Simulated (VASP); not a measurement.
# Ca2P2Au (P1) in VASP: single point with r2SCAN

Aim: the single point of Ca2P2Au with r2SCAN.

All numbers are computed with VASP 6.6.1; they aren't measurements. Logs are shortened: lines on timing, memory, paths and dates and some standing lists are left out, and cuts for length are marked.

## 1. The cell of the first run

The typed cell holds 5 atoms: a = 4.160 Å, b = 4.155 Å, c = 7.693 Å, α = 90.12°, β = 89.88°, γ = 119.98°.

## 2. Single point, r2SCAN

The input, POSCAR:

```
Ca2P2Au
1.0
    4.1599200000      0.0024030000      0.0042450000
   -2.0778790000      3.5978060000     -0.0045180000
    0.0078700000     -0.0051290000      7.6932700000
P Au Ca
2 1 2
Direct
    0.3138740000      0.6703870000      0.7550810000
    0.6659970000      0.3374730000      0.2410000000
    0.3061190000      0.6232610000      0.2476480000
    0.0262950000      0.0259010000      0.0051130000
    0.9734270000      0.9903550000      0.4982730000
```

The input, INCAR.step1:

```
PREC = Accurate
ENCUT = 440
ISMEAR = -1
SIGMA = 0.1
LREAL = False
LASPH = True
NELM = 120
NBANDS = 28
GGA = PE
ALGO = Normal
EDIFF = 1E-5
LWAVE = True
LCHARG = False
GGA_COMPAT = False
```

The input, INCAR.step2:

```
PREC = Accurate
ENCUT = 440
EDIFF = 1E-6
ISMEAR = -1
SIGMA = 0.1
LREAL = False
LASPH = True
NELM = 120
ALGO = Normal
ISIF = 2
LWAVE = False
LCHARG = False
METAGGA = R2SCAN
LMIXTAU = True
NBANDS = 28
ISTART = 1
GGA_COMPAT = False
```

The input, KPOINTS:

```
Automatic mesh
0
Gamma
  5 5 3
  0 0.5 0.5
```

Potentials or basis: VASP PAW PBE potentials, release 64 (P, Au, Ca_sv).

Launch:

```sh
> cat potpaw_PBE.64/P/POTCAR potpaw_PBE.64/Au/POTCAR potpaw_PBE.64/Ca_sv/POTCAR > POTCAR
> cp INCAR.step1 INCAR
> mpirun -np 1 vasp_std > vasp.out
> cp INCAR.step2 INCAR
> mpirun -np 1 vasp_std > vasp.out
```

OUTCAR:

```text
PREC = Accurate
   ENCUT = 440
   EDIFF = 1E-6
   ISMEAR = -1
   LREAL = False
   LASPH = True
   NELM = 120
   ISIF = 2
   METAGGA = R2SCAN
   ISTART = 1

 ion  position               nearest neighbor table
   1  0.314  0.670  0.755-   4 3.01   4 3.02
   2  0.666  0.337  0.241-   3 2.31   3 2.33   3 2.57   4 2.94   4 3.02
   3  0.306  0.623  0.248-   2 2.31   2 2.33   2 2.57   4 2.85   5 2.99   5 3.09   4 3.10   5 3.17
                             4 3.20
   4  0.026  0.026  0.005-   3 2.85   2 2.94   1 3.01   1 3.02   2 3.02   3 3.10   3 3.20
   5  0.973  0.990  0.498-   3 2.99   3 3.09   3 3.17

  LATTYP: Found a triclinic cell.
 ALAT       =     4.1547333927
 B/A-ratio  =     1.0010014236
 C/A-ratio  =     1.8516893884
 COS(alpha) =     0.0001306455
 COS(beta)  =     0.0021763645
 COS(gamma) =     0.4992521327

  Lattice vectors:

 A1 = (  -2.0778790000,   3.5978060000,  -0.0045180000)
 A2 = (   2.0820410000,   3.6002090000,  -0.0002730000)
 A3 = (  -0.0078700000,   0.0051290000,  -7.6932700000)

Analysis of symmetry for initial positions (statically):
=====================================================================
 Subroutine PRICEL returns:
 Original cell was already a primitive cell.

 Routine SETGRP: Setting up the symmetry group for a
 triclinic supercell.

 Subroutine GETGRP returns: Found  1 space group operations
 (whereof  1 operations were pure point group operations)
 out of a pool of  2 trial point group operations.

The static configuration has the point symmetry C_1 .

Analysis of symmetry for dynamics (positions and initial velocities):
=====================================================================
 Subroutine PRICEL returns:
 Original cell was already a primitive cell.

 Routine SETGRP: Setting up the symmetry group for a
 triclinic supercell.

 Subroutine GETGRP returns: Found  1 space group operations
 (whereof  1 operations were pure point group operations)
 out of a pool of  2 trial point group operations.

The dynamic configuration has the point symmetry C_1 .

 Subroutine INISYM returns: Found  1 space group operations
 (whereof  1 operations are pure point group operations),
 and found     1 'primitive' translations

----------------------------------------------------------------------------------------

                                     Primitive cell

  volume of cell :     115.1802

[... 93 lines left out ...]
   NELM   =    120;   NELMIN=  2; NELMDL=  0     # of ELM steps
   EDIFF  = 0.1E-05   stopping-criterion for ELM
   LREAL  =      F    real-space projection
   EDIFFG = 0.1E-04   stopping-criterion for IOM
   NSW    =      0    number of steps for IOM
   IBRION =     -1    ionic relax: 0-MD 1-quasi-New 2-CG
   NFREE  =      0    steps in history (QN), initial steepest desc. (CG)
   ISIF   =      2    stress and relaxation
   ISYM   =      2    0-nonsym 1-usesym 2-fastsym
   POTIM  = 0.5000    time-step for ionic-motion
   TEBEG  =    0.0;   TEEND  =   0.0 temperature during run
   PSTRESS=    0.0 pullay stress
   NELECT =      41.0000    total number of electrons
   NUPDOWN=      -1.0000    fix difference up-down
   EMIN   =  10.00;   EMAX   =-10.00  energy-range for DOS
   EFERMI =   0.00;   METHOD = LEGACY
   ISMEAR =    -1;   SIGMA  =   0.10  broadening in eV -4-tet -1-fermi 0-gaus
   EFERMI_NEDOS =   21; number of points for ismear=-14 and -15
   IALGO  =     38    algorithm
   IMIX   =      4    mixing-type and parameters
     AMIX     =   0.40;   BMIX     =  1.00
     AMIX_MAG =   1.60;   BMIX_MAG =  1.00
  volume/ion in A,a.u.               =      23.04       155.45
  Fermi-wavevector in a.u.,A,eV,Ry     =   1.160228  2.192514 18.315209  1.346130
  Thomas-Fermi vector in A             =   2.296813
   LORBIT       =      0    0 simple, 1 ext, 2 COOP (PROOUT), +10 PAW based schemes
   METAGGA = R2SCAN    functional components
   LHFCALC =     F    Hartree Fock is set to
   AEXX    =    0.0000 exact exchange contribution
   IVDW    =     0    specifies the selected vdW correction
   LEPSILON=     F    determine dielectric tensor
   LRPA    =     F    only Hartree local field effects (RPA)
 non-spin polarized calculation
  energy-cutoff  :      440.00
  volume of cell :      115.18
 maximum number of plane-waves:      2430
   NGX = 15   NGY = 15   NGZ = 27

 number of electron      40.9999997 magnetization

 Free energy of the ion-electron system (eV)
  ---------------------------------------------------
  ext. energy  EPLUGINS =         0.00000000
  ---------------------------------------------------
  free energy    TOTEN  =       -86.87803814 eV

  energy without entropy =      -86.78375252  energy(sigma->0) =      -86.83089533

 E-fermi :   4.3118     XC(G=0): -10.1899

 val. band max:        4.2693634056   @ k =   0.0000   0.5000   0.1667
 cond. band min:       4.3203517473   @ k =  -0.2000  -0.1000   0.1667
 fundamental gap:      0.0509883418
 Fermi energy:         4.3117646831

 k-point     1 :       0.0000    0.1000    0.1667
  band No.  band energies     occupation
      1     -37.8858      2.00000
      2     -37.6570      2.00000
      3     -18.0658      2.00000
      4     -18.0158      2.00000
      5     -18.0018      2.00000
      6     -17.8485      2.00000
[... 733 lines left out ...]
     27       9.6180      0.00000
     28       9.7556      0.00000

 [... further k-points ...]

------------------------ aborting loop because EDIFF is reached ----------------------------------------

  FORCE on cell =-STRESS in cart. coord.  units (eV):
  Direction    XX          YY          ZZ          XY          YZ          ZX
  --------------------------------------------------------------------------------------
  -------------------------------------------------------------------------------------
  Total        2.5347911      1.2001068      1.5853787      0.0109135      0.7060207      0.2760480
  in kB       35.2593935     16.6936989     22.0528987      0.1518091      9.8208738      3.8398767
  external PRESSURE =      24.6686637 kB  Pullay stress =       0.0000000 kB

 VOLUME and BASIS-vectors are now :
 -----------------------------------------------------------------------------
  energy-cutoff  :      440.00
  volume of cell :      115.18
      direct lattice vectors                 reciprocal lattice vectors
     4.159920000  0.002403000  0.004245000     0.240309223  0.138788138 -0.000153301
    -2.077879000  3.597806000 -0.004518000    -0.000160693  0.277854597  0.000185406
     0.007870000 -0.005129000  7.693270000    -0.000132692  0.000086594  0.129983933

 POSITION                                       TOTAL-FORCE (eV/Angst)
 -----------------------------------------------------------------------------------
     -0.08135      2.40880      5.80735         0.087658      0.016921     -0.234933
      2.07116      1.21453      1.85538        -0.108966     -0.953750      0.262581
     -0.01968      2.24184      1.90371         0.125963      1.554616      0.303680
      0.05561      0.09322      0.03933        -0.212918     -0.547924     -1.706990
      1.99546      3.56289      3.83301         0.108263     -0.069864      1.375662
 -----------------------------------------------------------------------------------
    total drift:                               -0.000013      0.002176      0.001924

  FREE ENERGIE OF THE ION-ELECTRON SYSTEM (eV)
  ---------------------------------------------------
  free  energy   TOTEN  =       -86.8780381413 eV

  energy  without entropy=      -86.7837525224  energy(sigma->0) =      -86.83089533
```

OUTCAR.step1:

```text
PREC = Accurate
   ENCUT = 440
   ISMEAR = -1
   LREAL = False
   LASPH = True
   NELM = 120
[... 980 lines left out ...]
     -0.01968      2.24184      1.90371         0.132463      1.591735      0.307253
      0.05561      0.09322      0.03933        -0.196673     -0.531367     -1.665472
      1.99546      3.56289      3.83301         0.101246     -0.077156      1.348809
 -----------------------------------------------------------------------------------
    total drift:                                0.000282      0.000118     -0.000323

  FREE ENERGIE OF THE ION-ELECTRON SYSTEM (eV)
  ---------------------------------------------------
  free  energy   TOTEN  =       -21.4954794775 eV

  energy  without entropy=      -21.3975873892  energy(sigma->0) =      -21.44653343
```

Run time: 4.3 min. Hardware: 1 thread of Intel Xeon 8481C, shared host; peak memory 0.27 GiB.

What came out:

| Quantity | Value |
| --- | --- |
| Free energy | -86.8780 eV |
| Pressure | 2.5 GPa |
| Largest force | 1.805 eV/Å |
| Band gap on the k mesh | zero (an odd number of electrons rules out a gap without spin polarisation) |

Forces on the atoms (eV/Å):
```
P    0.088  0.017 -0.235
P   -0.109 -0.954  0.263
Au   0.126  1.555  0.304
Ca  -0.213 -0.548 -1.707
Ca   0.108 -0.070  1.376
```

Stress tensor (GPa, compression positive):
```
3.53 0.02 0.38
0.02 1.67 0.98
0.38 0.98 2.21
```

Caveat: the PAW data sets were made with another functional, which shifts forces and pressure a little; spin-orbit coupling is left out, which moves the levels of the heavy elements.

The gap in the log of VASP goes by the Fermi energy; the results here count the filled bands.